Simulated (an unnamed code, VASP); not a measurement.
One calculation of Si2W, two programs

```
CELL_PARAMETERS angstrom
-1.58518 1.58518 3.86204
1.58518 -1.58518 3.86204
1.58518 1.58518 -3.86204
ATOMIC_POSITIONS crystal
Si 0.33372 0.33372 0.00000
Si 0.66628 0.66628 0.00000
W 0.00000 0.00000 0.00000
```

Change from the starting cell: volume scaled by 0.96, ions relaxed.

Alike in both runs: functional PBE; k mesh 20 × 20 × 20; occupations fermi-dirac, width 0.05 eV; no spin polarisation.

The unnamed code relaxed the structure, and its values are those at the end. VASP's run is a single point on that final structure, the one shown.

|  | VASP | unnamed code |
| --- | --- | --- |
| version | VASP 6.6.1 | unnamed code |
| potentials or method | VASP PAW PBE potentials, release 64 (Si, W_sv) | plane-wave PAW, scalar-relativistic |
| plane-wave cutoff (eV) | 520 | 420 |
| valence electrons in the cell | 22 | 22 |

VASP gave:

| Quantity | Value |
| --- | --- |
| pressure (GPa) | 13.7 |

Estimate the unnamed code's values.

pressure (GPa): 13.6.

The unnamed code's warnings: stress scf threshold loose.

Neither program's run includes spin-orbit coupling.

Cost of the runs:

- unnamed code: 58 s of wall time on 1 thread of an Intel Xeon Platinum 8259CL (Skylake/Cascade Lake), started by `dft run input.yaml --threads 1 --pin off --max-ram 3072MiB --backend cpu --events-out ev --progress --plain --runs-dir out`.

Each time is that of a single run on a host shared with other jobs, which can slow it. The unnamed code's time covers its whole relaxation, of 3 steps. The unnamed code was a development build. These times show the scale of the cost.
